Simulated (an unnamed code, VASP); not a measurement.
# Two plane-wave programs on PtS2

```
CELL_PARAMETERS angstrom
3.54123 0.00000 0.00000
-1.77062 3.06680 0.00000
0.00000 0.00000 22.46779
ATOMIC_POSITIONS crystal
Pt 0.00000 0.00000 0.25556
Pt 0.83333 0.66667 0.53480
S 0.33333 0.66667 0.31084
S 0.66667 0.33333 0.20029
S 0.16667 0.33333 0.59008
S 0.50000 0.00000 0.47953
```

Alike in both runs: task single point; functional PBE; dispersion D3(BJ); k mesh 9 × 9 × 1; occupations gaussian, width 0.05 eV; no spin polarisation.

|  | VASP | unnamed code |
| --- | --- | --- |
| version | VASP 6.6.1 | unnamed code |
| potentials or method | VASP PAW PBE potentials, release 64 (Pt, S), cutoff 400 eV | scalar-relativistic, plane waves, PAW |
| valence electrons in the cell | 44 | 60 |

```tsv
	VASP	unnamed code	unnamed code less VASP
gap on the k mesh at the Fermi level (eV)	1.57	1.57	-0.004
least direct gap on the mesh (eV)	1.66	1.66	-0.004
rms of the force components (eV/Å)	0.023	0.024	+0.0012
```

VASP's potentials hold 44 valence electrons a cell and the unnamed code's 60, so a difference there can come from the potentials and not from the codes.

Neither program's run includes spin-orbit coupling.

Time and hardware:

|  | VASP | unnamed code |
| --- | --- | --- |
| wall time | not given | 12 s |
| run on | 1 core | 4 threads |
| processor | Intel Xeon Platinum 8488C (Sapphire Rapids) | Arm Neoverse N1 |
| launch command | `mpirun -np 1 vasp_std > vasp.out` | `dft run input.yaml --threads 4 --pin off --max-ram 12288MiB --backend cpu --events-out ev --progress --plain --runs-dir out` |

Each time is that of a single run on a host shared with other jobs, which can slow it. A time includes anything else that the run computed. The unnamed code was a development build.
